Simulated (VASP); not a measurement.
# PC in VASP: notebook

The runs below take PC through single point, with PBE.

All numbers are computed with VASP 6.6.1; they aren't measurements. Logs are shortened: lines on timing, memory, paths and dates and some standing lists are left out, and cuts for length are marked.

## 1. The cell of the first run

The structure is cubic, space group Fm-3m (No. 225). Conventional cell: a = 4.167 Å, b = 4.167 Å, c = 4.167 Å, α = 90.00°, β = 90.00°, γ = 90.00°. P (site symmetry m-3m) has 6 C at 2.08 Å within 2.8 Å. C (site symmetry m-3m) has 6 P at 2.08 Å within 2.8 Å.

## 2. Single point, PBE

INCAR reads:

```
SYSTEM = PC
PREC     = Accurate       ! precision mode
ENCUT    = 600            ! plane-wave cutoff, eV
EDIFF    = 1E-6           ! SCF threshold, eV
ISMEAR   = 0              ! smearing method
SIGMA    = 0.2            ! smearing width, eV
LREAL    = .FALSE.        ! projectors in reciprocal space
LASPH    = .TRUE.         ! aspherical terms in the spheres
NELM     = 120            ! most SCF steps
ALGO     = Normal         ! electronic algorithm
ISIF     = 2              ! what is computed and relaxed
LWAVE    = .FALSE.        ! write WAVECAR
LCHARG   = .TRUE.         ! write CHGCAR
GGA      = PE             ! functional
LELF     = .TRUE.         ! ELF
LVHAR    = .TRUE.       
NBANDS   = 12             ! bands
GGA_COMPAT= .FALSE.
```

KPOINTS reads:

```
Automatic mesh
0
G
  7 7 7
  0 0 0
```

POSCAR reads:

```
PC
1.0
    0.0000000000      2.0835416010      2.0835416010
    2.0835416010      0.0000000000      2.0835416010
    2.0835416010      2.0835416010      0.0000000000
P C
1 1
Direct
    0.5000000000      0.5000000000      0.5000000000
    0.0000000000      0.0000000000      0.0000000000
```

Potentials or basis: VASP PAW PBE potentials, release 64 (P, C).

Launch:

```console
$ cat potpaw_PBE.64/P/POTCAR potpaw_PBE.64/C/POTCAR > POTCAR
$ mpirun -np 1 vasp_std > vasp.out
```

OUTCAR:

```text
SYSTEM = PC
   PREC = Accurate
   ENCUT = 600
   EDIFF = 1E-6
   ISMEAR = 0
   LREAL = .FALSE.
   LASPH = .TRUE.
   NELM = 120
   ISIF = 2
   GGA = PE

 ion  position               nearest neighbor table
   1  0.500  0.500  0.500-   2 2.08   2 2.08   2 2.08   2 2.08   2 2.08   2 2.08
   2  0.000  0.000  0.000-   1 2.08   1 2.08   1 2.08   1 2.08   1 2.08   1 2.08

  LATTYP: Found a face centered cubic cell.
 ALAT       =     4.1670832020

  Lattice vectors:

 A1 = (   0.0000000000,   2.0835416010,   2.0835416010)
 A2 = (   2.0835416010,   0.0000000000,   2.0835416010)
 A3 = (   2.0835416010,   2.0835416010,   0.0000000000)

Analysis of symmetry for initial positions (statically):
=====================================================================
 Subroutine PRICEL returns:
 Original cell was already a primitive cell.

 Routine SETGRP: Setting up the symmetry group for a
 face centered cubic supercell.

 Subroutine GETGRP returns: Found 48 space group operations
 (whereof 48 operations were pure point group operations)
 out of a pool of 48 trial point group operations.

The static configuration has the point symmetry O_h .

Analysis of symmetry for dynamics (positions and initial velocities):
=====================================================================
 Subroutine PRICEL returns:
 Original cell was already a primitive cell.

 Routine SETGRP: Setting up the symmetry group for a
 face centered cubic supercell.

 Subroutine GETGRP returns: Found 48 space group operations
 (whereof 48 operations were pure point group operations)
 out of a pool of 48 trial point group operations.

The dynamic configuration has the point symmetry O_h .

 Subroutine INISYM returns: Found 48 space group operations
 (whereof 48 operations are pure point group operations),
 and found     1 'primitive' translations

----------------------------------------------------------------------------------------

                                     Primitive cell

  volume of cell :      18.0899

  direct lattice vectors                    reciprocal lattice vectors
     0.000000000  2.083541601  2.083541601    -0.239976010  0.239976010  0.239976010
     2.083541601  0.000000000  2.083541601     0.239976010 -0.239976010  0.239976010
     2.083541601  2.083541601  0.000000000     0.239976010  0.239976010 -0.239976010

  length of vectors
     2.946572790  2.946572790  2.946572790     0.415650642  0.415650642  0.415650642

  position of ions in fractional coordinates (direct lattice)
     0.500000000  0.500000000  0.500000000
     0.000000000  0.000000000  0.000000000

  ion indices of the primitive-cell ions
   primitive index   ion index
                 1           1
                 2           2

----------------------------------------------------------------------------------------

 KPOINTS: Automatic mesh

Automatic generation of k-mesh.
 Grid dimensions read from file:
 generate k-points for:    7    7    7

 Generating k-lattice:

  Cartesian coordinates                     Fractional coordinates (reciprocal lattice)
    -0.034282287  0.034282287  0.034282287     0.142857143  0.000000000  0.000000000
     0.034282287 -0.034282287  0.034282287     0.000000000  0.142857143  0.000000000
     0.034282287  0.034282287 -0.034282287     0.000000000  0.000000000  0.142857143

  Length of vectors
     0.059378663  0.059378663  0.059378663

  Shift w.r.t. Gamma in fractional coordinates (k-lattice)
     0.000000000  0.000000000  0.000000000

 Subroutine IBZKPT returns following result:
 ===========================================

 Found     20 irreducible k-points:

 Following reciprocal coordinates:
            Coordinates               Weight
  0.000000  0.000000  0.000000      1.000000
  0.142857  0.000000  0.000000      8.000000
  0.285714  0.000000  0.000000      8.000000
  0.428571  0.000000  0.000000      8.000000
  0.142857  0.142857  0.000000      6.000000
  0.285714  0.142857  0.000000     24.000000
[... 12 lines left out ...]
 -0.428571  0.428571  0.142857     24.000000
 -0.285714  0.428571  0.142857     24.000000
   k-points           NKPTS =     20   k-points in BZ     NKDIM =     20   number of bands    NBANDS=     12
   number of dos      NEDOS =    301   number of ions     NIONS =      2
   total plane-waves  NPLWV =  13824
   dimension x,y,z NGX =    24 NGY =   24 NGZ =   24
   dimension x,y,z NGXF=    48 NGYF=   48 NGZF=   48
   ions per type =               1   1
   NGX,Y,Z   is equivalent  to a cutoff of  13.54, 13.54, 13.54 a.u.
   NGXF,Y,Z  is equivalent  to a cutoff of  27.08, 27.08, 27.08 a.u.
 SYSTEM =  PC
   PREC   = accura    normal or accurate (medium, high low for compatibility)
   ISTART =      0    job   : 0-new  1-cont  2-samecut
   ICHARG =      2    charge: 1-file 2-atom 10-const
   ISPIN  =      1    spin polarized calculation?
   LNONCOLLINEAR =      F non collinear calculations
   LSORBIT =      F    spin-orbit coupling
   LASPH  =      T    aspherical Exc in radial PAW
   ENCUT  =  600.0 eV  44.10 Ry    6.64 a.u.   5.89  5.89  5.89*2*pi/ulx,y,z
   NELM   =    120;   NELMIN=  2; NELMDL= -5     # of ELM steps
   EDIFF  = 0.1E-05   stopping-criterion for ELM
   LREAL  =      F    real-space projection
   EDIFFG = 0.1E-04   stopping-criterion for IOM
   NSW    =      0    number of steps for IOM
   IBRION =     -1    ionic relax: 0-MD 1-quasi-New 2-CG
   NFREE  =      0    steps in history (QN), initial steepest desc. (CG)
   ISIF   =      2    stress and relaxation
   ISYM   =      2    0-nonsym 1-usesym 2-fastsym
   POTIM  = 0.5000    time-step for ionic-motion
   TEBEG  =    0.0;   TEEND  =   0.0 temperature during run
   PSTRESS=    0.0 pullay stress
   NELECT =       9.0000    total number of electrons
   NUPDOWN=      -1.0000    fix difference up-down
   EMIN   =  10.00;   EMAX   =-10.00  energy-range for DOS
   EFERMI =   0.00;   METHOD = LEGACY
   ISMEAR =     0;   SIGMA  =   0.20  broadening in eV -4-tet -1-fermi 0-gaus
   EFERMI_NEDOS =   21; number of points for ismear=-14 and -15
   IALGO  =     38    algorithm
   IMIX   =      4    mixing-type and parameters
     AMIX     =   0.40;   BMIX     =  1.00
     AMIX_MAG =   1.60;   BMIX_MAG =  1.00
  volume/ion in A,a.u.               =       9.04        61.04
  Fermi-wavevector in a.u.,A,eV,Ry     =   1.297210  2.451371 22.895242  1.682753
  Thomas-Fermi vector in A             =   2.428617
   LORBIT       =      0    0 simple, 1 ext, 2 COOP (PROOUT), +10 PAW based schemes
   GGA     = PE    functional components
   LHFCALC =     F    Hartree Fock is set to
   AEXX    =    0.0000 exact exchange contribution
   IVDW    =     0    specifies the selected vdW correction
   LEPSILON=     F    determine dielectric tensor
   LRPA    =     F    only Hartree local field effects (RPA)
 non-spin polarized calculation
 Gauss-broadening in eV      SIGMA  =   0.20
  energy-cutoff  :      600.00
  volume of cell :       18.09
 maximum number of plane-waves:       612
   NGX = 11   NGY = 11   NGZ = 11

 number of electron       8.9999999 magnetization

 Free energy of the ion-electron system (eV)
  ---------------------------------------------------
  ext. energy  EPLUGINS =         0.00000000
  ---------------------------------------------------
  free energy    TOTEN  =       -12.15170438 eV

  energy without entropy =      -12.13885864  energy(sigma->0) =      -12.14528151

 E-fermi :  11.6936     XC(G=0): -12.5813

 val. band max:       11.6789437867   @ k =   0.2857   0.1429   0.0000
 cond. band min:      11.8572400605   @ k =  -0.4286   0.1429   0.0000
 fundamental gap:      0.1782962738
 Fermi energy:        11.6935511975

 k-point     1 :       0.0000    0.0000    0.0000
  band No.  band energies     occupation
      1      -7.7648      2.00000
      2       9.9373      2.00000
      3       9.9373      2.00000
      4       9.9373      2.00000
      5      14.0775      0.00000
      6      19.3625      0.00000
      7      19.3625      0.00000
      8      19.3625      0.00000
      9      19.5637      0.00000
     10      19.5637      0.00000
     11      19.5637      0.00000
     12      23.8861      0.00000

 k-point     2 :       0.1429    0.0000    0.0000
  band No.  band energies     occupation
      1      -7.2946      2.00000
      2       7.4105      2.00000
      3       9.8323      2.00000
      4       9.8323      2.00000
      5      15.0822      0.00000
      6      17.2847      0.00000
      7      17.2847      0.00000
      8      18.3982      0.00000
      9      20.1507      0.00000
     10      20.5897      0.00000
     11      20.5897      0.00000
     12      26.6524      0.00000

 k-point     3 :       0.2857    0.0000    0.0000
  band No.  band energies     occupation
      1      -5.8934      2.00000
      2       3.3534      2.00000
      3       9.7401      2.00000
      4       9.7401      2.00000
      5      14.7303      0.00000
      6      14.7303      0.00000
      7      15.2895      0.00000
      8      17.3451      0.00000
      9      21.9173      0.00000
     10      23.2211      0.00000
     11      23.2211      0.00000
     12      31.1941      0.00000
[... 226 lines left out ...]
 k-point    19 :      -0.4286    0.4286    0.1429
  band No.  band energies     occupation
      1      -1.7726      2.00000
      2       2.4392      2.00000
      3       3.2764      2.00000
      4       4.5462      2.00000
      5      10.4038      2.00000
      6      16.6976      0.00000
      7      18.0271      0.00000
      8      22.1893      0.00000
      9      22.3600      0.00000
     10      26.8233      0.00000
     11      30.6063      0.00000
     12      31.2622      0.00000

 k-point    20 :      -0.2857    0.4286    0.1429
  band No.  band energies     occupation
      1      -0.2653      2.00000
      2       0.5771      2.00000
      3       2.5068      2.00000
      4       4.6871      2.00000
      5      12.2097      0.00026
      6      15.8810      0.00000
      7      19.6470      0.00000
      8      21.4720      0.00000
      9      22.2865      0.00000
     10      24.0594      0.00000
     11      30.5953      0.00000
     12      32.6431      0.00000

------------------------ aborting loop because EDIFF is reached ----------------------------------------

  FORCE on cell =-STRESS in cart. coord.  units (eV):
  Direction    XX          YY          ZZ          XY          YZ          ZX
  --------------------------------------------------------------------------------------
  -------------------------------------------------------------------------------------
  Total       -0.0698814     -0.0698814     -0.0698814      0.0000000     -0.0000000     -0.0000000
  in kB       -6.1892206     -6.1892206     -6.1892206      0.0000000     -0.0000000     -0.0000000
  external PRESSURE =      -6.1892206 kB  Pullay stress =       0.0000000 kB

 VOLUME and BASIS-vectors are now :
 -----------------------------------------------------------------------------
  energy-cutoff  :      600.00
  volume of cell :       18.09
      direct lattice vectors                 reciprocal lattice vectors
     0.000000000  2.083541601  2.083541601    -0.239976010  0.239976010  0.239976010
     2.083541601  0.000000000  2.083541601     0.239976010 -0.239976010  0.239976010
     2.083541601  2.083541601  0.000000000     0.239976010  0.239976010 -0.239976010

 POSITION                                       TOTAL-FORCE (eV/Angst)
 -----------------------------------------------------------------------------------
      2.08354      2.08354      2.08354        -0.000000     -0.000000     -0.000000
      0.00000      0.00000      0.00000         0.000000      0.000000      0.000000
 -----------------------------------------------------------------------------------
    total drift:                                0.000000     -0.000000     -0.000000

  FREE ENERGIE OF THE ION-ELECTRON SYSTEM (eV)
  ---------------------------------------------------
  free  energy   TOTEN  =       -12.1517043775 eV

  energy  without entropy=      -12.1388586442  energy(sigma->0) =      -12.14528151
```

It took 8.4 s on 1 thread of AMD EPYC 7R43 (Zen 3), shared host; peak memory 0.09 GiB.

Results:

| Quantity | Value |
| --- | --- |
| Free energy | -12.1517 eV |
| Pressure | -0.6 GPa |

Levels at points of the mesh, in eV from the Fermi level:
```
           k point  band 1  band 2  band 3  band 4  band 5  band 6  band 7  band 8  band 9
(0.00, 0.00, 0.00)  -19.46   -1.76   -1.76   -1.76    2.38    7.67    7.67    7.67    7.87
```

Caveat: the k points lie up to 0.37 Å⁻¹ apart.

## 3. Single point, PBE

INCAR reads:

```
PREC = Accurate ; ENCUT = 600
EDIFF = 1E-6 ; ISMEAR = 0
SIGMA = 0.2 ; LREAL = False
LASPH = True ; NELM = 120
ALGO = Normal ; ISIF = 2
LWAVE = False ; LCHARG = False
GGA = PE ; NBANDS = 12
GGA_COMPAT = False
```

KPOINTS reads:

```
regular mesh
0
Gamma
  8 8 8
```

POSCAR reads:

```
PC
1.0
    1.4706068428      0.8490552566      2.4105661865
   -1.4706068428      0.8490552566      2.4105661865
    0.0000000000     -1.6981105131      2.4105661865
P C
1 1
Direct
    0.5000000000      0.5000000000      0.5000000000
    0.0000000000      0.0000000000      0.0000000000
```

Potentials or basis: VASP PAW PBE potentials, release 64 (P, C).

Launch:

```console
$ cat potpaw_PBE.64/P/POTCAR potpaw_PBE.64/C/POTCAR > POTCAR
$ mpirun -np 1 vasp_std > vasp.out
```

OUTCAR:

```text
PREC = Accurate
   ENCUT = 600
   EDIFF = 1E-6
   ISMEAR = 0
   LREAL = False
   LASPH = True
   NELM = 120
   ISIF = 2
   GGA = PE

 ion  position               nearest neighbor table
   1  0.500  0.500  0.500-   2 2.08   2 2.08   2 2.08   2 2.08   2 2.08   2 2.08
   2  0.000  0.000  0.000-   1 2.08   1 2.08   1 2.08   1 2.08   1 2.08   1 2.08

  LATTYP: Found a trigonal (rhomboedric) cell.
 ALAT       =     2.9486282666
 COS(alpha) =     0.5025114250

  Lattice vectors:

 A1 = (   1.4706068428,   0.8490552566,   2.4105661865)
[... 538 lines left out ...]
      8      19.2476      0.00000
      9      21.4489      0.00000
     10      22.4009      0.00000
     11      25.8762      0.00000
     12      29.4723      0.00000

 [... further k-points ...]
[... 5 lines left out ...]
  --------------------------------------------------------------------------------------
  -------------------------------------------------------------------------------------
  Total        0.0219835      0.0219835     -0.0822884      0.0000000     -0.0000000     -0.0000000
  in kB        1.9503178      1.9503178     -7.3003983      0.0000000     -0.0000000     -0.0000000
  external PRESSURE =      -1.1332542 kB  Pullay stress =       0.0000000 kB

 VOLUME and BASIS-vectors are now :
 -----------------------------------------------------------------------------
  energy-cutoff  :      600.00
  volume of cell :       18.06
      direct lattice vectors                 reciprocal lattice vectors
     1.470606843  0.849055257  2.410566187     0.339995698  0.196296608  0.138280100
    -1.470606843  0.849055257  2.410566187    -0.339995698  0.196296608  0.138280100
     0.000000000 -1.698110513  2.410566187     0.000000000 -0.392593216  0.138280100

 POSITION                                       TOTAL-FORCE (eV/Angst)
 -----------------------------------------------------------------------------------
      0.00000      0.00000      3.61585        -0.000000      0.000000     -0.000000
      0.00000      0.00000      0.00000         0.000000      0.000000      0.000000
 -----------------------------------------------------------------------------------
    total drift:                               -0.000000     -0.000000     -0.000000

  FREE ENERGIE OF THE ION-ELECTRON SYSTEM (eV)
  ---------------------------------------------------
  free  energy   TOTEN  =       -12.1519143943 eV

  energy  without entropy=      -12.1364968639  energy(sigma->0) =      -12.14420563
```

Wall time 17 s (1 thread of AMD EPYC 7R43 (Zen 3), shared host); peak memory 0.11 GiB.

Results:

```
Free energy : -12.1519 eV
Pressure    : -0.1 GPa
```

## 4. Single point, PBE

INCAR reads:

```
PREC = Accurate
ENCUT = 600
EDIFF = 1E-6
ISMEAR = 0
SIGMA = 0.2
LREAL = F
LASPH = T
NELM = 120
ALGO = Normal
ISIF = 2
LWAVE = F
LCHARG = T
GGA = PE
LELF = T
LVHAR = T
NBANDS = 12
GGA_COMPAT = F
```

KPOINTS reads:

```
Automatic mesh
0
Gamma
  7 7 5
```

POSCAR reads:

```
PC
1.0
    2.5358080121     -1.4863771335     -0.0237694227
    2.5358080121      1.4863771335     -0.0237694227
   -1.7167571775      0.0000000000      2.4123240733
P C
1 1
Direct
    0.0000000000      0.0000000000      0.0000000000
    0.5000000000      0.5000000000      0.5000000000
```

Launch:

```console
$ cat potpaw_PBE.64/P/POTCAR potpaw_PBE.64/C/POTCAR > POTCAR
$ mpirun -np 1 vasp_std > vasp.out
```

It took 21 s on 1 thread of AMD EPYC 7R43 (Zen 3), shared host; peak memory 0.11 GiB.

Results (log left out):

| Item | Value |
| --- | --- |
| Free energy | -12.1900 eV |
| Pressure | -0.6 GPa |

Stress tensor (GPa, compression positive):
```
-0.54  0.00 -0.01
 0.00 -0.57  0.00
-0.01  0.00 -0.65
```

Levels at points of the mesh, in eV from the Fermi level:
```tsv
k point	band 1	band 2	band 3	band 4	band 5	band 6	band 7	band 8
(0.00, 0.00, 0.00)	-19.36	-1.97	-1.51	-1.42	2.53	7.42	7.44	7.83
```

Caveat: the k points lie up to 0.52 Å⁻¹ apart.

## 5. Overview

```tsv
cell	k mesh	gap on the mesh (eV)	pressure (GPa)
a = 2.947 Å, angles 60.0°, 2 atoms	7 × 7 × 7	none	-0.6
a = 2.949 Å, angles 59.8°, 2 atoms	8 × 8 × 8	none	-0.1
a = 2.939, b = 2.939, c = 2.961 Å, angles 120.5, 120.5, 60.8°, 2 atoms	7 × 7 × 5	none	-0.6
```

Alike in all rows: task single point; level PBE; potentials or basis VASP PAW PBE potentials, release 64 (P, C); no spin polarisation; cutoff (eV) 600; smearing gaussian 0.2 eV.

Caveats: some runs use coarse meshes.

Total energies depend on the potentials used, so only differences within one code and one set of settings carry meaning.
